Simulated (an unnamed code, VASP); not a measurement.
## HfTe2W2 in VASP and in the unnamed code

```
CELL_PARAMETERS angstrom
4.53256 0.00000 0.00000
-2.26628 3.92531 0.00000
0.00000 0.00000 8.00896
ATOMIC_POSITIONS crystal
Hf 0.00000 0.00000 0.00000
Te 0.66667 0.33333 0.37612
Te 0.33333 0.66667 0.62388
W 0.66667 0.33333 0.72595
W 0.33333 0.66667 0.27405
```

Change from the starting cell: species swapped into the SrAl2Ge2 type (P-3m1, No. 164).

Alike in both runs: task relaxation of cell and atoms; functional PBE; k mesh 6 × 6 × 2; occupations gaussian, width 0.1 eV; no spin polarisation.

|  | VASP | unnamed code |
| --- | --- | --- |
| version | VASP 6.6.1 | unnamed code |
| potentials or method | VASP PAW PBE potentials, release 64 (Hf_pv, Te, W_sv) | scalar-relativistic, plane waves, PAW |
| plane-wave cutoff (eV) | 600 | 420 |
| valence electrons in the cell | 50 | 86 |

```tsv
	VASP	unnamed code	unnamed code less VASP
gap on the k mesh at the Fermi level, each at its own relaxed structure (eV)	none	none	-
relaxed volume (Å³/atom)	22.96	23.11	+0.148
relaxed length of the cell vector where the two differ most in proportion (Å)	6.416	6.450	+0.0338
```

A gap of «none» marks a metal or a gap that the smearing closes. VASP's potentials hold 50 valence electrons a cell and the unnamed code's 86, so a difference there can come from the potentials and not from the codes.

The k mesh is coarse, so the values compare programs but aren't converged. Neither program's run includes spin-orbit coupling. Noted on VASP's run: the volume moved by over 15 %.

How long it took:

- unnamed code: 104 s of wall time on 1 thread of an Intel Xeon Platinum 8259CL (Skylake/Cascade Lake), started by `dft run input.yaml --threads 1 --pin off --max-ram 2560MiB --backend cpu --events-out ev --progress --plain --runs-dir out`.

Each run was timed once on a host shared with other jobs, which can slow it. The unnamed code's time covers its whole relaxation, of 14 steps. The unnamed code was a development build.
